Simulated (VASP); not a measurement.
# Al4B3P (P-3m1) in VASP: further runs, part 2 of 2

VASP 6.6.1. Earlier steps stand in the parts before.

## (3) Relaxation of cell and atoms, PBE

Input file INCAR:

```
SYSTEM = Al4B3P
PREC = Accurate ; ENCUT = 600
EDIFF = 1E-6 ; ISMEAR = 0
SIGMA = 0.1 ; LREAL = Auto
LASPH = .TRUE. ; NELM = 80
ALGO = Normal ; ISIF = 3
LWAVE = .FALSE. ; LCHARG = .FALSE.
GGA = PE ; IBRION = 2
NSW = 80 ; EDIFFG = -0.001
```

Input file KPOINTS:

```
regular mesh
0
G
  12 12 2
  0 0 0
```

Input file POSCAR:

```
Al4B3P
1.0
    3.0391865544      0.0000000000      0.0000000000
   -1.5195932772      2.6320127630      0.0000000000
    0.0000000000      0.0000000000     23.8228676066
Al B P
8 6 2
Direct
    0.6666666667      0.3333333333      0.3603159024
    0.0000000000      0.0000000000      0.7923932010
    0.0000000000      0.0000000000      0.2076067990
    0.0000000000      0.0000000000      0.9306436033
    0.0000000000      0.0000000000      0.0693563967
    0.3333333333      0.6666666667      0.6396840976
    0.3333333333      0.6666666667      0.4535831837
    0.6666666667      0.3333333333      0.5464168163
    0.6666666667      0.3333333333      0.8630288875
    0.3333333333      0.6666666667      0.8604447805
    0.3333333333      0.6666666667      0.1369711125
    0.6666666667      0.3333333333      0.1395552195
    0.3333333333      0.6666666667      0.9993403156
    0.6666666667      0.3333333333      0.0006596844
    0.3333333333      0.6666666667      0.2818004439
    0.6666666667      0.3333333333      0.7181995561
```

Potentials or basis: VASP PAW PBE potentials, release 64 (Al, B, P).

Command:

```
cat potpaw_PBE.64/Al/POTCAR potpaw_PBE.64/B/POTCAR potpaw_PBE.64/P/POTCAR > POTCAR
mpirun -np 1 vasp_std > vasp.out
```

OUTCAR:

```text
SYSTEM = Al4B3P
   PREC = Accurate
   ENCUT = 600
   EDIFF = 1E-6
   ISMEAR = 0
   LREAL = Auto
   LASPH = .TRUE.
   NELM = 80
   ISIF = 3
   GGA = PE
   IBRION = 2
   NSW = 80
   EDIFFG = -0.001

 ion  position               nearest neighbor table
   1  0.667  0.333  0.360-  15 2.56  15 2.56  15 2.56   7 2.83   7 2.83   7 2.83
   2  0.000  0.000  0.792-  10 2.39  10 2.39  10 2.39   9 2.43   9 2.43   9 2.43  16 2.49  16 2.49
                            16 2.49   4 3.29
   3  0.000  0.000  0.208-  12 2.39  12 2.39  12 2.39  11 2.43  11 2.43  11 2.43  15 2.49  15 2.49
                            15 2.49   5 3.29
   4  0.000  0.000  0.931-   9 2.38   9 2.38   9 2.38  13 2.40  13 2.40  13 2.40  14 2.42  14 2.42
                            14 2.42  10 2.42  10 2.42  10 2.42   2 3.29   5 3.30
   5  0.000  0.000  0.069-  11 2.38  11 2.38  11 2.38  14 2.40  14 2.40  14 2.40  13 2.42  13 2.42
                            13 2.42  12 2.42  12 2.42  12 2.42   3 3.29   4 3.30
   6  0.333  0.667  0.640-  16 2.56  16 2.56  16 2.56   8 2.83   8 2.83   8 2.83
   7  0.333  0.667  0.454-   8 2.82   8 2.82   8 2.82   1 2.83   1 2.83   1 2.83
   8  0.667  0.333  0.546-   7 2.82   7 2.82   7 2.82   6 2.83   6 2.83   6 2.83
   9  0.667  0.333  0.863-  10 1.76  10 1.76  10 1.76   4 2.38   4 2.38   4 2.38   2 2.43   2 2.43
                             2 2.43
  10  0.333  0.667  0.860-   9 1.76   9 1.76   9 1.76   2 2.39   2 2.39   2 2.39   4 2.42   4 2.42
                             4 2.42
  11  0.333  0.667  0.137-  12 1.76  12 1.76  12 1.76   5 2.38   5 2.38   5 2.38   3 2.43   3 2.43
                             3 2.43
  12  0.667  0.333  0.140-  11 1.76  11 1.76  11 1.76   3 2.39   3 2.39   3 2.39   5 2.42   5 2.42
                             5 2.42
  13  0.333  0.667  0.999-  14 1.75  14 1.75  14 1.75   4 2.40   4 2.40   4 2.40   5 2.42   5 2.42
                             5 2.42
  14  0.667  0.333  0.001-  13 1.75  13 1.75  13 1.75   5 2.40   5 2.40   5 2.40   4 2.42   4 2.42
                             4 2.42
  15  0.333  0.667  0.282-   3 2.49   3 2.49   3 2.49   1 2.56   1 2.56   1 2.56
  16  0.667  0.333  0.718-   2 2.49   2 2.49   2 2.49   6 2.56   6 2.56   6 2.56

  LATTYP: Found a hexagonal cell.
 ALAT       =     3.0391865544
 C/A-ratio  =     7.8385670574

  Lattice vectors:

 A1 = (   3.0391865544,   0.0000000000,   0.0000000000)
 A2 = (  -1.5195932772,   2.6320127630,   0.0000000000)
[... 204 lines left out ...]

  energy without entropy =      -80.49520114  energy(sigma->0) =      -80.50326263

------------------------ aborting loop because EDIFF is reached ----------------------------------------

  FORCE on cell =-STRESS in cart. coord.  units (eV):
  Direction    XX          YY          ZZ          XY          YZ          ZX
  --------------------------------------------------------------------------------------
  -------------------------------------------------------------------------------------
  Total       -0.0593441     -0.0593441     -0.1464375      0.0000000      0.0000000      0.0000000
  in kB       -0.4989401     -0.4989401     -1.2311855      0.0000000      0.0000000      0.0000000
  external PRESSURE =      -0.7430219 kB  Pullay stress =       0.0000000 kB
[... 131 lines left out ...]
  FREE ENERGIE OF THE ION-ELECTRON SYSTEM (eV)
  ---------------------------------------------------
  free  energy   TOTEN  =       -80.5113789231 eV

  energy  without entropy=      -80.4952980577  energy(sigma->0) =      -80.50333849

[... ionic steps 4 to 11 ...]

--------------------------------------- Ionic step       12  -------------------------------------------

 number of electron      52.0000000 magnetization

------------------------ aborting loop because EDIFF is reached ----------------------------------------
[... 95 lines left out ...]
--------------------------------------- Ionic step       14  -------------------------------------------

 number of electron      52.0000000 magnetization

 Free energy of the ion-electron system (eV)
  ---------------------------------------------------
  ext. energy  EPLUGINS =         0.00000000
  ---------------------------------------------------
  free energy    TOTEN  =       -80.51139456 eV

  energy without entropy =      -80.49530381  energy(sigma->0) =      -80.50334919

 E-fermi :   8.8834     XC(G=0): -10.9761

 val. band max:        8.8634398845   @ k =   0.0833   0.0833   0.0000
 cond. band min:       8.9181168028   @ k =   0.3333   0.1667   0.0000
 fundamental gap:      0.0546769183
 Fermi energy:         8.8834425332

 k-point     1 :       0.0000    0.0000    0.0000
  band No.  band energies     occupation
      1      -6.3899      2.00000
      2      -5.9765      2.00000
      3      -5.4394      2.00000
      4      -4.9478      2.00000
      5      -4.6203      2.00000
      6      -1.6907      2.00000
[... 901 lines left out ...]
     34      11.6003      0.00000
     35      11.8814      0.00000

 [... further k-points ...]

------------------------ aborting loop because EDIFF is reached ----------------------------------------

  FORCE on cell =-STRESS in cart. coord.  units (eV):
  Direction    XX          YY          ZZ          XY          YZ          ZX
  --------------------------------------------------------------------------------------
  -------------------------------------------------------------------------------------
  Total       -0.0092392     -0.0092392     -0.0085168     -0.0000000     -0.0000000      0.0000000
  in kB       -0.0777253     -0.0777253     -0.0716487     -0.0000000     -0.0000000      0.0000000
  external PRESSURE =      -0.0756998 kB  Pullay stress =       0.0000000 kB
[... 31 lines left out ...]
  FREE ENERGIE OF THE ION-ELECTRON SYSTEM (eV)
  ---------------------------------------------------
  free  energy   TOTEN  =       -80.5113945578 eV

  energy  without entropy=      -80.4953038138  energy(sigma->0) =      -80.50334919

 reached required accuracy - stopping structural energy minimisation
```

CONTCAR:

```text
Al4B3P
   1.00000000000000
     3.0389629165679466    0.0000000000000000   -0.0000000000000000
    -1.5194814582839733    2.6318190869561833    0.0000000000000000
    -0.0000000000000000    0.0000000000000001   23.8121695957482373
  Al              B               P
     8     6     2
Direct
     0.6666666667000030    0.3333333332999970    0.3603448905805421
     0.0000000000000000    0.0000000000000000    0.7923779018779046
     1.0000000000000000    1.0000000000000000    0.2076220981220953
     0.0000000000000000    0.0000000000000000    0.9306211395111299
     1.0000000000000000    1.0000000000000000    0.0693788604888701
     0.3333333332999970    0.6666666667000030    0.6396551094194579
[... 8 lines left out ...]
     0.3333333332999970    0.6666666667000030    0.2818546694647057
     0.6666666667000030    0.3333333332999970    0.7181453305352944

  0.00000000E+00  0.00000000E+00  0.00000000E+00
  0.00000000E+00  0.00000000E+00  0.00000000E+00
  0.00000000E+00  0.00000000E+00  0.00000000E+00
  0.00000000E+00  0.00000000E+00  0.00000000E+00
  0.00000000E+00  0.00000000E+00  0.00000000E+00
  0.00000000E+00  0.00000000E+00  0.00000000E+00
[... 8 lines left out ...]
  0.00000000E+00  0.00000000E+00  0.00000000E+00
  0.00000000E+00  0.00000000E+00  0.00000000E+00
```

Run time: 9.7 min. Hardware: 1 thread of Intel Xeon 6975P-C (Granite Rapids), shared host; peak memory 0.46 GiB.

What came out:

| Quantity | Value |
| --- | --- |
| Free energy | -80.5114 eV |
| Relaxed volume | 11.90 Å³/atom |
| Relaxed cell | a = 3.039 Å, b = 3.039 Å, c = 23.812 Å, α = 90.00°, β = 90.00°, γ = 120.00° |
| Space group after relaxing (to 0.1 Å) | P-3m1 (No. 164) |
| Energy gained by relaxing | 0.0 meV/atom |
| Ionic steps | 14 |
| Pressure after relaxing | 0.0 GPa |
| Band gap on the k mesh | zero (bands 26 and 27 overlap by 4.23 eV) |

Final structure:
```cif
data_structure
_symmetry_space_group_name_H-M 'P 1'
_symmetry_Int_Tables_number 1
_cell_length_a 3.0390
_cell_length_b 3.0390
_cell_length_c 23.8122
_cell_angle_alpha 90.000
_cell_angle_beta 90.000
_cell_angle_gamma 120.000
_cell_volume 190.45
loop_
_atom_site_label
_atom_site_type_symbol
_atom_site_fract_x
_atom_site_fract_y
_atom_site_fract_z
_atom_site_occupancy
Al1 Al 0.66667 0.33333 0.36034 1
Al2 Al 0.00000 0.00000 0.79238 1
Al3 Al 0.00000 0.00000 0.20762 1
Al4 Al 0.00000 0.00000 0.93062 1
Al5 Al 0.00000 0.00000 0.06938 1
Al6 Al 0.33333 0.66667 0.63966 1
Al7 Al 0.33333 0.66667 0.45359 1
Al8 Al 0.66667 0.33333 0.54641 1
B1 B 0.66667 0.33333 0.86296 1
B2 B 0.33333 0.66667 0.86038 1
B3 B 0.33333 0.66667 0.13704 1
B4 B 0.66667 0.33333 0.13962 1
B5 B 0.33333 0.66667 0.99934 1
B6 B 0.66667 0.33333 0.00066 1
P1 P 0.33333 0.66667 0.28185 1
P2 P 0.66667 0.33333 0.71815 1
```

Levels at points of the mesh, in eV from the Fermi level:
| k point | band 24 | band 25 | band 26 | band 27 | band 28 | band 29 |
| --- | --- | --- | --- | --- | --- | --- |
| (0.00, 0.00, 0.00) | 2.43 | 2.43 | 2.43 | 2.43 | 3.50 | 3.50 |
| (0.50, 0.00, 0.00) | -1.89 | -1.63 | -1.21 | -0.36 | -0.18 | -0.18 |
| (0.00, 0.00, 0.50) | 2.43 | 2.43 | 2.43 | 3.50 | 3.50 | 3.86 |
| (0.50, 0.00, 0.50) | -2.06 | -1.66 | -0.86 | -0.56 | -0.18 | -0.18 |

## (4) Relaxation of cell and atoms, PBE

Input file INCAR:

```
SYSTEM = Al4B3P
PREC = Accurate
ENCUT = 600
EDIFF = 1E-6
ISMEAR = 0
SIGMA = 0.1
LREAL = Auto
LASPH = .True.
NELM = 60
ALGO = Normal
ISIF = 3
LWAVE = .False.
LCHARG = .False.
GGA = PE
IBRION = 2
NSW = 100
EDIFFG = -0.01
```

Input file KPOINTS:

```
regular mesh
0
Gamma
  12 12 2
  0 0 0
```

Input file POSCAR:

```
Al4B3P
1.0
    3.0238332881      0.0000000000      0.0000000000
   -1.5119166440      2.6187164443      0.0000000000
    0.0000000000      0.0000000000     24.1959572933
Al B P
8 6 2
Direct
    0.6666666667      0.3333333333      0.3597742322
    0.0000000000      0.0000000000      0.7931038386
    0.0000000000      0.0000000000      0.2068961614
    0.0000000000      0.0000000000      0.9307600453
    0.0000000000      0.0000000000      0.0692399547
    0.3333333333      0.6666666667      0.6402257678
    0.3333333333      0.6666666667      0.4528761712
    0.6666666667      0.3333333333      0.5471238288
    0.6666666667      0.3333333333      0.8633871948
    0.3333333333      0.6666666667      0.8614521773
    0.3333333333      0.6666666667      0.1366128052
    0.6666666667      0.3333333333      0.1385478227
    0.3333333333      0.6666666667      0.9995173917
    0.6666666667      0.3333333333      0.0004826083
    0.3333333333      0.6666666667      0.2807081306
    0.6666666667      0.3333333333      0.7192918694
```

Command:

```
cat potpaw_PBE.64/Al/POTCAR potpaw_PBE.64/B/POTCAR potpaw_PBE.64/P/POTCAR > POTCAR
mpirun -np 1 vasp_std > vasp.out
```

Run time: 16 min. Hardware: 1 thread of Intel Xeon 6975P-C (Granite Rapids), shared host; peak memory 0.46 GiB.

It converged, with:

* Free energy: -80.5120 eV
* Relaxed volume: 11.90 Å³/atom
* Relaxed cell: a = 3.039 Å, b = 3.039 Å, c = 23.818 Å, α = 90.00°, β = 90.00°, γ = 120.00°
* Space group after relaxing (to 0.1 Å): P-3m1 (No. 164)
* Energy gained by relaxing: 2.4 meV/atom
* Ionic steps: 13
* Pressure after relaxing: 0.0 GPa
* Largest force after relaxing: 0.007 eV/Å
* Band gap on the k mesh: zero (bands 26 and 27 overlap by 4.22 eV)

Forces in eV/Å, atoms in the order of the input:
```
Al   0.000  0.000  0.002
Al   0.000  0.000  0.003
Al   0.000  0.000 -0.003
Al   0.000  0.000 -0.004
Al   0.000  0.000  0.004
Al   0.000  0.000 -0.002
Al   0.000  0.000  0.007
Al   0.000  0.000 -0.007
B    0.000  0.000  0.003
B    0.000  0.000 -0.001
B    0.000  0.000 -0.003
B    0.000  0.000  0.001
B    0.000  0.000 -0.001
B    0.000  0.000  0.001
P    0.000  0.000  0.007
P    0.000  0.000 -0.007
```

The path:
```tsv
step	energy change (eV)	largest force (eV/Å)	pressure (GPa)	volume (Å³)
1	0.0000	0.1728	-0.48	191.60
2	-0.0350	0.0659	0.01	190.59
3	-0.0351	0.0823	0.04	190.53
4	-0.0364	0.0419	0.01	190.58
5	-0.0369	0.0476	-0.03	190.64
6	-0.0373	0.0277	-0.01	190.58
7	-0.0375	0.0340	0.04	190.49
8	-0.0379	0.0308	0.01	190.53
9	-0.0383	0.0272	-0.09	190.64
10	-0.0384	0.0313	-0.12	190.67
11	-0.0386	0.0150	0.10	190.32
12	-0.0386	0.0190	0.05	190.40
13	-0.0387	0.0073	0.00	190.47
```

Final structure:
```yaml
crystal:
  lattice:
    - [3.03879, 0.00000, 0.00000]
    - [-1.51939, 2.63167, 0.00000]
    - [0.00000, 0.00000, 23.81752]
  atoms:
    - { symbol: Al, position: [0.66667, 0.33333, 0.36013] }
    - { symbol: Al, position: [0.00000, 0.00000, 0.79251] }
    - { symbol: Al, position: [0.00000, 0.00000, 0.20749] }
    - { symbol: Al, position: [0.00000, 0.00000, 0.93069] }
    - { symbol: Al, position: [0.00000, 0.00000, 0.06931] }
    - { symbol: Al, position: [0.33333, 0.66667, 0.63987] }
    - { symbol: Al, position: [0.33333, 0.66667, 0.45348] }
    - { symbol: Al, position: [0.66667, 0.33333, 0.54652] }
    - { symbol: B, position: [0.66667, 0.33333, 0.86308] }
    - { symbol: B, position: [0.33333, 0.66667, 0.86049] }
    - { symbol: B, position: [0.33333, 0.66667, 0.13692] }
    - { symbol: B, position: [0.66667, 0.33333, 0.13951] }
    - { symbol: B, position: [0.33333, 0.66667, 0.99933] }
    - { symbol: B, position: [0.66667, 0.33333, 0.00067] }
    - { symbol: P, position: [0.33333, 0.66667, 0.28165] }
    - { symbol: P, position: [0.66667, 0.33333, 0.71835] }
```

Levels at points of the mesh, in eV from the Fermi level:
| k point | band 23 | band 24 | band 25 | band 26 | band 27 | band 28 | band 29 | band 30 |
| --- | --- | --- | --- | --- | --- | --- | --- | --- |
| (0.00, 0.00, 0.00) | 2.29 | 2.43 | 2.43 | 2.43 | 2.43 | 3.50 | 3.50 | 3.86 |
| (0.50, 0.00, 0.00) | -2.83 | -1.89 | -1.63 | -1.21 | -0.36 | -0.18 | -0.18 | 0.47 |
| (0.00, 0.00, 0.50) | 2.43 | 2.43 | 2.43 | 2.43 | 3.50 | 3.50 | 3.86 | 3.86 |
| (0.50, 0.00, 0.50) | -2.74 | -2.06 | -1.66 | -0.86 | -0.55 | -0.18 | -0.18 | 0.17 |

## (5) The runs side by side

```csv
cell,k mesh,gap on the mesh (eV),pressure (GPa),relaxed volume (Å³/atom),largest force (eV/Å)
"relaxed from a = 3.509, b = 3.509, c = 9.629 Å, angles 90.0, 90.0, 120.0°, 8 atoms, atomic positions A",12 × 12 × 4,none,0.0,12.80,0.01
"relaxed from a = 3.039, b = 3.039, c = 23.823 Å, angles 90.0, 90.0, 120.0°, 16 atoms, atomic positions B",12 × 12 × 2,none,0.0,11.90,-
"relaxed from a = 3.024, b = 3.024, c = 24.196 Å, angles 90.0, 90.0, 120.0°, 16 atoms, atomic positions C",12 × 12 × 2,none,0.0,11.90,0.01
```

Alike in all rows: task relaxation of cell and atoms; level PBE; potentials or basis VASP PAW PBE potentials, release 64 (Al, B, P); no spin polarisation; cutoff (eV) 600; smearing gaussian 0.1 eV.

Absolute energies hang on the potentials; compare differences alone.

The gap in the log of VASP goes by the Fermi energy; the results here count the filled bands.